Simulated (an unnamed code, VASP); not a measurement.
## Two plane-wave programs on Zr

File POSCAR:

```
Zr
1.0
    3.2534045973      0.0000000000      0.0000000000
   -1.6267022986      2.8175310300      0.0000000000
    0.0000000000      0.0000000000      5.1810870861
Zr
2
Direct
    0.6666666667      0.3333333333      0.7500000000
    0.3333333333      0.6666666667      0.2500000000
```

File INCAR.step1:

```
SYSTEM = Zr
ALGO = Normal
EDIFF = 1E-5
ENCUT = 520
GGA = PE
ISIF = 2
ISMEAR = -1
LASPH = .TRUE.
LREAL = .FALSE.
LWAVE = .TRUE.
NBANDS = 19
NELM = 60
PREC = Accurate
SIGMA = 0.05
```

The input INCAR.step2:

```
SYSTEM = Zr
ALGO = Normal
EDIFF = 1E-6
ENCUT = 520
GGA = PE
HFSCREEN = 0.2079
ISIF = 2
ISMEAR = -1
ISTART = 1
LASPH = .TRUE.
LCHARG = .TRUE.
LELF = .TRUE.
LHFCALC = .TRUE.
LREAL = .FALSE.
LVHAR = .TRUE.
LWAVE = .FALSE.
NBANDS = 19
NELM = 60
PREC = Accurate
PRECFOCK = Normal
SIGMA = 0.05
```

File KPOINTS:

```
k-points
0
G
  6 6 4
  0 0 0
```

Contents of input:

```
crystal:
  lattice:
    - [3.2534045973, 0.0, 0.0]
    - [-1.6267022986, 2.81753103, 0.0]
    - [0.0, 0.0, 5.1810870861]
  atoms:
    - { symbol: Zr, position: [0.6666666667, 0.3333333333, 0.75] }
    - { symbol: Zr, position: [0.3333333333, 0.6666666667, 0.25] }
hamiltonian:
  xc: hse06
  pseudopotentials: { kind: paw }
kpoints:
  mp_grid: { grid: [6, 6, 4] }
scf:
  occupations: { method: fermi_dirac, width: 0.05 }
output:
  forces: true
  stress: true
  eigenvalues: true
```

Alike in both runs: task single point; functional HSE06; k mesh 6 × 6 × 4; occupations fermi-dirac, width 0.05 eV; no spin polarisation.

|  | VASP | unnamed code |
| --- | --- | --- |
| version | VASP 6.6.1 | unnamed code |
| potentials or method | VASP PAW PBE potentials, release 64 (Zr_sv) | unnamed-code PAW |
| plane-wave cutoff (eV) | 520 | 420 |
| valence electrons in the cell | 24 | 24 |

|  | VASP | unnamed code | unnamed code less VASP |
| --- | --- | --- | --- |
| gap on the k mesh at the Fermi level (eV) | none | none | - |
| pressure (GPa) | -1.2 | -1.2 | -0.03 |

A gap of «none» marks a metal or a gap that the smearing closes.

The k mesh is coarse, so the values compare programs but aren't converged.

Time and hardware:

|  | VASP | unnamed code |
| --- | --- | --- |
| wall time | not given | 21 s |
| run on | 1 core | 2 threads |
| processor | virtual AMD Turin | AMD EPYC 7R13 (Zen 3) |
| GPUs | none | 1 NVIDIA H100 GPU |
| launch command | `mpirun -np 1 vasp_std > vasp.out` | not recorded |

Each run was timed once on a shared host, so it is rough. A time includes anything else that the run computed. The unnamed code was a development build.
